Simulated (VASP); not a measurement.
Input of a VASP 6.6.1 run:

The input POSCAR:

```
GaAs
1.0
    0.0000000000      2.8333452143      2.8333452143
    2.8333452143      0.0000000000      2.8333452143
    2.8333452143      2.8333452143      0.0000000000
Ga As
1 1
Direct
    0.0000000000      0.0000000000      0.0000000000
    0.7500000000      0.7500000000      0.7500000000
```

File INCAR.step1:

```
SYSTEM = GaAs
PREC = Accurate
ENCUT = 550
ISMEAR = 0
SIGMA = 0.02
LREAL = .FALSE.
LASPH = .TRUE.
NELM = 120
NBANDS = 16
GGA = PE
ALGO = Normal
EDIFF = 1E-5
LWAVE = .TRUE.
LCHARG = .FALSE.
GGA_COMPAT = .FALSE.
```

Contents of INCAR.step2:

```
SYSTEM = GaAs
PREC = Accurate
ENCUT = 550
EDIFF = 1E-6
ISMEAR = 0
SIGMA = 0.02
LREAL = .FALSE.
LASPH = .TRUE.
NELM = 120
ALGO = Normal
ISIF = 2
LWAVE = .FALSE.
LCHARG = .TRUE.
METAGGA = R2SCAN
LMIXTAU = .TRUE.
LELF = .TRUE.
LVHAR = .TRUE.
NBANDS = 16
ISTART = 1
GGA_COMPAT = .FALSE.
```

File KPOINTS:

```
Automatic mesh
0
G
  8 8 8
  0 0 0
```

Potentials or basis: VASP PAW PBE potentials, release 64 (Ga_d, As).

Launch:

```console
$ cat potpaw_PBE.64/Ga_d/POTCAR potpaw_PBE.64/As/POTCAR > POTCAR
$ cp INCAR.step1 INCAR
$ mpirun -np 1 vasp_std > vasp.out
$ cp INCAR.step2 INCAR
$ mpirun -np 1 vasp_std > vasp.out
```

(1) What does it give for the band gap on the k mesh?

(2) Estimate the pressure.

Answers

(1) 0.94 eV.

(2) 0.1 GPa.

Caveat: the PAW data sets were made with another functional, which shifts forces and pressure a little.

Time and hardware: the r2SCAN single point behind this (2 atoms in its input) took 74 s on one MPI rank of Intel Xeon 8481C. The host was shared with other jobs.
